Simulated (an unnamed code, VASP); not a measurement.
# Ba2Tl5V3O12 in VASP and in the unnamed code

```
CELL_PARAMETERS angstrom
4.23698 2.44622 6.12840
-4.23698 2.44622 6.12840
0.00000 -4.89244 6.12840
ATOMIC_POSITIONS crystal
Ba 0.50000 0.50000 0.50000
Ba 0.00000 0.00000 0.00000
V 0.50000 0.50000 0.00000
V 0.00000 0.50000 0.50000
V 0.50000 0.00000 0.50000
Tl 0.00000 0.00000 0.50000
Tl 0.50000 0.00000 0.00000
Tl 0.00000 0.50000 0.00000
Tl 0.74045 0.74045 0.74045
Tl 0.25955 0.25955 0.25955
O 0.71652 0.08089 0.41242
O 0.41242 0.71652 0.08089
O 0.08089 0.41242 0.71652
O 0.58757 0.91911 0.28348
O 0.91911 0.28348 0.58757
O 0.28348 0.58757 0.91911
O 0.28348 0.91911 0.58757
O 0.58757 0.28348 0.91911
O 0.91911 0.58757 0.28348
O 0.41242 0.08089 0.71652
O 0.08089 0.71652 0.41242
O 0.71652 0.41242 0.08089
```

Alike in both runs: functional PBEsol; k mesh 4 × 4 × 4; occupations fermi-dirac, width 0.05 eV; collinear spin.

```csv
,VASP,unnamed code
version,VASP 6.6.1,unnamed code
potentials or method,"VASP PAW PBE potentials, release 64 (Ba_sv, V_sv, Tl_d, O)",unnamed-code PAW
plane-wave cutoff (eV),520,420
valence electrons in the cell,196,196
task,single point,band structure
```

```csv
,VASP,unnamed code,unnamed code less VASP
gap on the k mesh at the Fermi level (eV),none,none,-
pressure (GPa),-4.0,-4.3,-0.34
"traceless stress, the component that is largest in VASP (GPa)",-0.33,-0.45,-0.121
rms of the force components (eV/Å),0.083,0.109,+0.0260
net moment per atom (μB),0.05,0.05,0.000
size of the moment on the site where the two differ most (μB),0.32,0.22,-0.099
```

VASP's potentials were made for PBE, not for PBEsol. Site moments also hang on the region over which each program counts them. Atom by atom the forces differ by 0.031 eV/Å (rms over components). A gap of «none» marks a metal or a gap that the smearing closes. With one functional, cell and mesh, what is left measures potentials, basis and numerics.

Spin-orbit coupling is off throughout.

Run times:

|  | VASP | unnamed code |
| --- | --- | --- |
| wall time | not given | 160 s |
| run on | 4 cores (one MPI rank each) | 8 threads |
| processor | Intel Xeon 6975P-C (Granite Rapids) | Arm Neoverse N1 |
| launch command | `mpirun -np 4 vasp_std > vasp.out` | `dft run input.yaml --threads 8 --pin off --max-ram 20480MiB --backend cpu --events-out ev --progress --plain --runs-dir out` |

Each time is that of a single run on a host shared with other jobs, which can slow it. A run may also have computed things that aren't shown. The unnamed code was a development build.
